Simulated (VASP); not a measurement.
PaMnGe: single point with LDA

Crystal: PaMnGe.

```
Pa Mn Ge
1.0
     4.02590    0.00000    0.00000
    -2.01295    3.48653    0.00000
     0.00000    0.00000    4.33572
Pa Mn Ge
1 1 1
Direct
  0.00000 0.00000 0.00000
  0.66667 0.33333 0.50000
  0.33333 0.66667 0.50000
```

```yaml
Program: VASP 6.6.1
Task: single point
Functional: LDA
Potentials_or_basis: VASP PAW LDA potentials, release 64 (Pa, Mn_pv, Ge_d)
Cutoff: 520 eV
k_mesh: 6 × 6 × 4
Occupations: gaussian, width 0.05 eV
Spin: collinear spin, ferromagnetic start
Starting_moments: "[2.0, 3.5, 0.0] μB"
```

| Quantity | Value |
| --- | --- |
| Pressure | -13.7 GPa |
| Band gap on the k mesh | zero (filled and empty bands overlap) |
| Net moment | 0.00 μB per cell |
| Valence electrons inside the program's atomic spheres | Pa 10.43; Mn 11.89; Ge 12.60 |

Stress tensor (GPa, compression positive):
```
 -9.30   0.00   0.00
  0.00  -9.30   0.00
  0.00   0.00 -22.46
```

Levels at points of the mesh, in eV from the Fermi level:
Spin up:
```
           k point  band 18  band 19  band 20  band 21  band 22  band 23
(0.00, 0.00, 0.00)    -0.93    -0.83    -0.32     0.39     0.39     1.07
(0.50, 0.00, 0.00)    -1.09    -0.76    -0.20     0.25     0.61     0.63
(0.00, 0.00, 0.50)    -1.14    -0.59     0.01     0.35     0.35     0.97
(0.50, 0.00, 0.50)    -0.65    -0.54    -0.19    -0.13     0.32     0.58
```
Spin down:
| k point | band 18 | band 19 | band 20 | band 21 | band 22 | band 23 |
| --- | --- | --- | --- | --- | --- | --- |
| (0.00, 0.00, 0.00) | -0.93 | -0.83 | -0.32 | 0.39 | 0.39 | 1.06 |
| (0.50, 0.00, 0.00) | -1.09 | -0.76 | -0.20 | 0.25 | 0.61 | 0.63 |
| (0.00, 0.00, 0.50) | -1.14 | -0.59 | 0.01 | 0.35 | 0.35 | 0.97 |
| (0.50, 0.00, 0.50) | -0.65 | -0.54 | -0.19 | -0.14 | 0.32 | 0.58 |

Run time: 17 min on 1 thread of AMD EPYC 7R43 64-Core Processor (Zen 3), with other jobs on the host, peak memory 0.18 GiB.

Caveat: the k points lie up to 0.36 Å⁻¹ apart; the moments typed at the start vanished in this run; spin-orbit coupling is left out, which moves the levels of the heavy elements.
